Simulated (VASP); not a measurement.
# PC (Fm-3m) in VASP: notebook

The runs below take PC through relaxation of cell and atoms, single point, with PBE.

All numbers are computed with VASP 6.6.1; they aren't measurements. Logs are shortened: lines on timing, memory, paths and dates and some standing lists are left out, and cuts for length are marked.

## (1) The cell of the first run

The structure is cubic, space group Fm-3m (No. 225). The conventional cell has a = 5.053 Å, b = 5.053 Å, c = 5.053 Å, α = 90.00°, β = 90.00°, γ = 90.00°. Within 3.3 Å of P (site symmetry m-3m) lie 6 C at 2.53 Å. C (site symmetry m-3m) has 6 P at 2.53 Å within 3.3 Å.

The cell was generated, and may not be a known phase.

## (2) Relaxation of cell and atoms, PBE

INCAR

```
SYSTEM = PC
ALGO = Normal
EDIFF = 1E-7
EDIFFG = -0.04
ENCUT = 600
GGA = PE
GGA_COMPAT = .False.
IBRION = 2
ISIF = 3
ISMEAR = 0
LASPH = .True.
LCHARG = .False.
LREAL = .False.
LWAVE = .False.
NELM = 120
NELMIN = 4
NSW = 90
PREC = Accurate
SIGMA = 0.1
```

KPOINTS

```
k-points
0
Gamma
  6 6 6
  0 0 0
```

POSCAR

```
PC
1.0
    0.0000000000      2.5264261000      2.5264261000
    2.5264261000      0.0000000000      2.5264261000
    2.5264261000      2.5264261000      0.0000000000
P C
1 1
Direct
    0.0000000000      0.0000000000      0.0000000000
    0.5000000000      0.5000000000      0.5000000000
```

Potentials or basis: VASP PAW PBE potentials, release 64 (P, C).

Run with:

```sh
$ cat potpaw_PBE.64/P/POTCAR potpaw_PBE.64/C/POTCAR > POTCAR
$ mpirun -np 1 vasp_std > vasp.out
```

OUTCAR:

```text
SYSTEM = PC
   EDIFF = 1E-7
   EDIFFG = -0.04
   ENCUT = 600
   GGA = PE
   IBRION = 2
   ISIF = 3
   ISMEAR = 0
   LASPH = .True.
   LREAL = .False.
   NELM = 120
   NELMIN = 4
   NSW = 90
   PREC = Accurate

 ion  position               nearest neighbor table
   1  0.000  0.000  0.000-
   2  0.500  0.500  0.500-

  LATTYP: Found a face centered cubic cell.
 ALAT       =     5.0528522000

  Lattice vectors:

 A1 = (   0.0000000000,   2.5264261000,   2.5264261000)
 A2 = (   2.5264261000,   0.0000000000,   2.5264261000)
 A3 = (   2.5264261000,   2.5264261000,   0.0000000000)

Analysis of symmetry for initial positions (statically):
=====================================================================
 Subroutine PRICEL returns:
 Original cell was already a primitive cell.

 Routine SETGRP: Setting up the symmetry group for a
 face centered cubic supercell.

 Subroutine GETGRP returns: Found 48 space group operations
 (whereof 48 operations were pure point group operations)
 out of a pool of 48 trial point group operations.

The static configuration has the point symmetry O_h .

Analysis of symmetry for dynamics (positions and initial velocities):
=====================================================================
 Subroutine PRICEL returns:
 Original cell was already a primitive cell.

 Routine SETGRP: Setting up the symmetry group for a
 face centered cubic supercell.

 Subroutine GETGRP returns: Found 48 space group operations
 (whereof 48 operations were pure point group operations)
 out of a pool of 48 trial point group operations.

The dynamic configuration has the point symmetry O_h .

 Subroutine INISYM returns: Found 48 space group operations
 (whereof 48 operations are pure point group operations),
 and found     1 'primitive' translations

----------------------------------------------------------------------------------------

                                     Primitive cell

  volume of cell :      32.2515

  direct lattice vectors                    reciprocal lattice vectors
     0.000000000  2.526426100  2.526426100    -0.197908025  0.197908025  0.197908025
     2.526426100  0.000000000  2.526426100     0.197908025 -0.197908025  0.197908025
     2.526426100  2.526426100  0.000000000     0.197908025  0.197908025 -0.197908025

  length of vectors
     3.572906055  3.572906055  3.572906055     0.342786755  0.342786755  0.342786755

  position of ions in fractional coordinates (direct lattice)
     0.000000000  0.000000000  0.000000000
     0.500000000  0.500000000  0.500000000

  ion indices of the primitive-cell ions
   primitive index   ion index
                 1           1
                 2           2

----------------------------------------------------------------------------------------

 KPOINTS: k-points

Automatic generation of k-mesh.
 Grid dimensions read from file:
 generate k-points for:    6    6    6

 Generating k-lattice:

  Cartesian coordinates                     Fractional coordinates (reciprocal lattice)
    -0.032984671  0.032984671  0.032984671     0.166666667  0.000000000  0.000000000
     0.032984671 -0.032984671  0.032984671     0.000000000  0.166666667  0.000000000
     0.032984671  0.032984671 -0.032984671     0.000000000  0.000000000  0.166666667

  Length of vectors
     0.057131126  0.057131126  0.057131126

  Shift w.r.t. Gamma in fractional coordinates (k-lattice)
     0.000000000  0.000000000  0.000000000

 Subroutine IBZKPT returns following result:
 ===========================================

 Found     16 irreducible k-points:

 Following reciprocal coordinates:
            Coordinates               Weight
  0.000000  0.000000  0.000000      1.000000
  0.166667  0.000000  0.000000      8.000000
  0.333333  0.000000  0.000000      8.000000
  0.500000  0.000000  0.000000      4.000000
  0.166667  0.166667  0.000000      6.000000
  0.333333  0.166667  0.000000     24.000000
[... 8 lines left out ...]
 -0.333333  0.333333  0.166667     24.000000
 -0.333333  0.500000  0.166667     12.000000
   k-points           NKPTS =     16   k-points in BZ     NKDIM =     16   number of bands    NBANDS=      8
   number of dos      NEDOS =    301   number of ions     NIONS =      2
   total plane-waves  NPLWV =  27000
   dimension x,y,z NGX =    30 NGY =   30 NGZ =   30
   dimension x,y,z NGXF=    60 NGYF=   60 NGZF=   60
   ions per type =               1   1
   NGX,Y,Z   is equivalent  to a cutoff of  13.96, 13.96, 13.96 a.u.
   NGXF,Y,Z  is equivalent  to a cutoff of  27.92, 27.92, 27.92 a.u.
 SYSTEM =  PC
   PREC   = accura    normal or accurate (medium, high low for compatibility)
   ISTART =      0    job   : 0-new  1-cont  2-samecut
   ICHARG =      2    charge: 1-file 2-atom 10-const
   ISPIN  =      1    spin polarized calculation?
   LNONCOLLINEAR =      F non collinear calculations
   LSORBIT =      F    spin-orbit coupling
   LASPH  =      T    aspherical Exc in radial PAW
   ENCUT  =  600.0 eV  44.10 Ry    6.64 a.u.   7.14  7.14  7.14*2*pi/ulx,y,z
   NELM   =    120;   NELMIN=  4; NELMDL= -5     # of ELM steps
   EDIFF  = 0.1E-06   stopping-criterion for ELM
   LREAL  =      F    real-space projection
   EDIFFG = -.4E-01   stopping-criterion for IOM
   NSW    =     90    number of steps for IOM
   IBRION =      2    ionic relax: 0-MD 1-quasi-New 2-CG
   NFREE  =      1    steps in history (QN), initial steepest desc. (CG)
   ISIF   =      3    stress and relaxation
   ISYM   =      2    0-nonsym 1-usesym 2-fastsym
   POTIM  = 0.5000    time-step for ionic-motion
   TEBEG  =    0.0;   TEEND  =   0.0 temperature during run
   PSTRESS=    0.0 pullay stress
   NELECT =       9.0000    total number of electrons
   NUPDOWN=      -1.0000    fix difference up-down
   EMIN   =  10.00;   EMAX   =-10.00  energy-range for DOS
   EFERMI =   0.00;   METHOD = LEGACY
   ISMEAR =     0;   SIGMA  =   0.10  broadening in eV -4-tet -1-fermi 0-gaus
   EFERMI_NEDOS =   21; number of points for ismear=-14 and -15
   IALGO  =     38    algorithm
   IMIX   =      4    mixing-type and parameters
     AMIX     =   0.40;   BMIX     =  1.00
     AMIX_MAG =   1.60;   BMIX_MAG =  1.00
  volume/ion in A,a.u.               =      16.13       108.82
  Fermi-wavevector in a.u.,A,eV,Ry     =   1.069808  2.021643 15.571713  1.144489
  Thomas-Fermi vector in A             =   2.205498
   LORBIT       =      0    0 simple, 1 ext, 2 COOP (PROOUT), +10 PAW based schemes
   GGA     = PE    functional components
   LHFCALC =     F    Hartree Fock is set to
   AEXX    =    0.0000 exact exchange contribution
   IVDW    =     0    specifies the selected vdW correction
   LEPSILON=     F    determine dielectric tensor
   LRPA    =     F    only Hartree local field effects (RPA)
 conjugate gradient relaxation of ions
 non-spin polarized calculation
 Gauss-broadening in eV      SIGMA  =   0.10
  energy-cutoff  :      600.00
  volume of cell :       32.25
 maximum number of plane-waves:      1090
 NGX is ok and might be reduce to    30

--------------------------------------- Ionic step        1  -------------------------------------------

 number of electron       9.0000001 magnetization

 Free energy of the ion-electron system (eV)
  ---------------------------------------------------
  ext. energy  EPLUGINS =         0.00000000
  ---------------------------------------------------
  free energy    TOTEN  =        -9.67924482 eV

  energy without entropy =       -9.67617023  energy(sigma->0) =       -9.67770752

 E-fermi :   3.7731     XC(G=0): -10.0141

 val. band max:        3.6791673892   @ k =   0.5000   0.3333   0.1667
 cond. band min:       3.9062195105   @ k =   0.1667   0.0000   0.0000
 fundamental gap:      0.2270521213
 Fermi energy:         3.7731445466

 k-point     1 :       0.0000    0.0000    0.0000
  band No.  band energies     occupation
      1      -9.3248      2.00000
      2       0.4115      2.00000
      3       3.2372      2.00000
      4       3.2372      2.00000
      5       3.2372      2.00000
      6       8.2819      0.00000
      7       8.2819      0.00000
      8       8.2819      0.00000

 k-point     2 :       0.1667    0.0000    0.0000
  band No.  band energies     occupation
      1      -8.9255      2.00000
      2      -1.0002      2.00000
      3       3.2897      2.00000
      4       3.2897      2.00000
      5       3.9062      0.05984
      6       7.3325      0.00000
      7       7.3325      0.00000
      8       7.6095      0.00000

 k-point     3 :       0.3333    0.0000    0.0000
  band No.  band energies     occupation
      1      -7.7504      2.00000
      2      -3.4787      2.00000
      3       3.5589      1.99755
      4       3.5589      1.99755
      5       4.6186      0.00000
      6       5.7581      0.00000
      7       5.7581      0.00000
      8       6.4230      0.00000
[... 190 lines left out ...]
 VOLUME and BASIS-vectors are now :
 -----------------------------------------------------------------------------
  energy-cutoff  :      600.00
  volume of cell :       19.37
      direct lattice vectors                 reciprocal lattice vectors
    -0.000000000  2.131723560  2.131723560    -0.234551989  0.234551989  0.234551989
     2.131723560 -0.000000000  2.131723560     0.234551989 -0.234551989  0.234551989
     2.131723560  2.131723560 -0.000000000     0.234551989  0.234551989 -0.234551989

 POSITION                                       TOTAL-FORCE (eV/Angst)
 -----------------------------------------------------------------------------------
      0.00000      0.00000      0.00000         0.000000     -0.000000     -0.000000
      2.13172      2.13172      2.13172        -0.000000      0.000000      0.000000
 -----------------------------------------------------------------------------------
    total drift:                               -0.000000     -0.000000      0.000000

  FREE ENERGIE OF THE ION-ELECTRON SYSTEM (eV)
  ---------------------------------------------------
  free  energy   TOTEN  =       -12.1385296122 eV

  energy  without entropy=      -12.1352949360  energy(sigma->0) =      -12.13691227

--------------------------------------- Ionic step        3  -------------------------------------------

 number of electron       9.0000000 magnetization

 Free energy of the ion-electron system (eV)
  ---------------------------------------------------
  ext. energy  EPLUGINS =         0.00000000
  ---------------------------------------------------
  free energy    TOTEN  =       -12.20539059 eV

  energy without entropy =      -12.20215592  energy(sigma->0) =      -12.20377326

 E-fermi :  11.6879     XC(G=0): -12.6233

 val. band max:       11.2160900580   @ k =  -0.3333   0.5000   0.1667
 cond. band min:      11.7692685059   @ k =   0.5000   0.3333   0.1667
 fundamental gap:      0.5531784480
 Fermi energy:        11.6879265211

 k-point     1 :       0.0000    0.0000    0.0000
  band No.  band energies     occupation
      1      -7.7415      2.00000
      2      10.0509      2.00000
      3      10.0509      2.00000
      4      10.0509      2.00000
      5      14.3299      0.00000
      6      19.5624      0.00000
      7      19.5624      0.00000
      8      19.5624      0.00000

 k-point     2 :       0.1667    0.0000    0.0000
  band No.  band energies     occupation
      1      -7.0981      2.00000
      2       6.8654      2.00000
      3       9.9149      2.00000
      4       9.9149      2.00000
      5      15.4204      0.00000
      6      16.9861      0.00000
      7      16.9861      0.00000
      8      18.4118      0.00000

 k-point     3 :       0.3333    0.0000    0.0000
  band No.  band energies     occupation
      1      -5.1862      2.00000
      2       2.1091      2.00000
      3       9.8599      2.00000
      4       9.8599      2.00000
      5      14.2116      0.00000
      6      14.2116      0.00000
      7      15.4490      0.00000
      8      17.1853      0.00000
[... 154 lines left out ...]
 VOLUME and BASIS-vectors are now :
 -----------------------------------------------------------------------------
  energy-cutoff  :      600.00
  volume of cell :       17.94
      direct lattice vectors                 reciprocal lattice vectors
    -0.000000000  2.077672158  2.077672158    -0.240653944  0.240653944  0.240653944
     2.077672158 -0.000000000  2.077672158     0.240653944 -0.240653944  0.240653944
     2.077672158  2.077672158 -0.000000000     0.240653944  0.240653944 -0.240653944

 POSITION                                       TOTAL-FORCE (eV/Angst)
 -----------------------------------------------------------------------------------
      0.00000      0.00000      0.00000        -0.000000     -0.000000      0.000000
      2.07767      2.07767      2.07767         0.000000      0.000000     -0.000000
 -----------------------------------------------------------------------------------
    total drift:                               -0.000000     -0.000000      0.000000

  FREE ENERGIE OF THE ION-ELECTRON SYSTEM (eV)
  ---------------------------------------------------
  free  energy   TOTEN  =       -12.2053905945 eV

  energy  without entropy=      -12.2021559184  energy(sigma->0) =      -12.20377326

 reached required accuracy - stopping structural energy minimisation
```

Run time: 13 s. Hardware: 1 thread of Intel Xeon 8481C, shared host; peak memory 0.16 GiB.

What came out:

```
Free energy                           : -12.2054 eV
Relaxed volume                        : 8.97 Å³/atom
Relaxed cell                          : a = 2.938 Å, b = 2.938 Å, c = 2.938 Å, α = 60.00°, β = 60.00°, γ = 60.00°
Space group after relaxing (to 0.1 Å) : Fm-3m (No. 225)
Energy gained by relaxing             : 1263.1 meV/atom
Ionic steps                           : 3
Pressure after relaxing               : 0.4 GPa
Band gap on the k mesh                : zero (an odd number of electrons rules out a gap without spin polarisation)
```

The path:
| step | energy change (eV) | largest force (eV/Å) | pressure (GPa) | volume (Å³) |
| --- | --- | --- | --- | --- |
| 1 | 0.0000 | 0.0000 | -32.18 | 32.25 |
| 2 | -2.4593 | 0.0000 | -14.25 | 19.37 |
| 3 | -2.5261 | 0.0000 | 0.40 | 17.94 |

Final structure:
```
P C
1.0
     0.00000    2.07767    2.07767
     2.07767    0.00000    2.07767
     2.07767    2.07767    0.00000
P C
1 1
Direct
  0.00000 0.00000 0.00000
  0.50000 0.50000 0.50000
```

Levels at points of the mesh, in eV from the Fermi level:
```csv
k point,band 1,band 2,band 3,band 4,band 5,band 6,band 7,band 8
"(0.00, 0.00, 0.00)",-19.43,-1.64,-1.64,-1.64,2.64,7.87,7.87,7.87
"(0.50, 0.00, 0.00)",-13.91,-13.60,-1.70,-1.70,1.36,1.36,3.79,4.78
"(0.50, 0.50, 0.00)",-12.85,-10.58,-5.72,-5.72,-5.52,2.25,10.51,10.51
```

Caveat: the volume moved by over 15 % at a fixed basis, so the end points are rough; an odd number of electrons without spin polarisation forces a metal; a magnetic or distorted state may lie lower.

## (3) Single point, PBE

This run uses another cell than the first one, of 9.03 Å³/atom.

INCAR

```
SYSTEM = PC
ALGO = Normal
EDIFF = 1E-6
ENCUT = 600
GGA = PE
GGA_COMPAT = .False.
ISIF = 2
ISMEAR = 0
LASPH = .True.
LCHARG = .True.
LELF = .True.
LREAL = .False.
LVHAR = .True.
LWAVE = .False.
NBANDS = 12
NELM = 120
PREC = Accurate
SIGMA = 0.1
```

KPOINTS

```
k-points
0
Gamma
  22 22 22
  0 0 0
```

POSCAR

```
PC
1.0
    0.0000000000      2.0820779609      2.0820779609
    2.0820779609      0.0000000000      2.0820779609
    2.0820779609      2.0820779609      0.0000000000
P C
1 1
Direct
    0.0000000000      0.0000000000      0.0000000000
    0.5000000000      0.5000000000      0.5000000000
```

Potentials or basis: VASP PAW PBE potentials, release 64 (P, C).

Run with:

```sh
$ cat potpaw_PBE.64/P/POTCAR potpaw_PBE.64/C/POTCAR > POTCAR
$ mpirun -np 1 vasp_std > vasp.out
```

Run time: 40 s. Hardware: 1 thread of Intel Xeon 8481C, shared host; peak memory 0.2 GiB.

It converged, with:

* Free energy: -12.1742 eV
* Pressure: -0.4 GPa
* Band gap on the k mesh: zero (an odd number of electrons rules out a gap without spin polarisation)

Levels at points of the mesh, in eV from the Fermi level:
```csv
k point,band 1,band 2,band 3,band 4,band 5,band 6,band 7,band 8,band 9
"(0.00, 0.00, 0.00)",-19.61,-1.87,-1.87,-1.87,2.30,7.56,7.56,7.56,7.73
"(0.50, 0.00, 0.00)",-14.10,-13.81,-1.92,-1.92,1.07,1.07,3.49,4.47,12.78
"(0.50, 0.50, 0.00)",-13.07,-10.77,-5.94,-5.94,-5.81,2.02,10.19,10.19,11.74
```

Caveat: an odd number of electrons without spin polarisation forces a metal; a magnetic or distorted state may lie lower.

The gap in the log of VASP goes by the Fermi energy; the results here count the filled bands.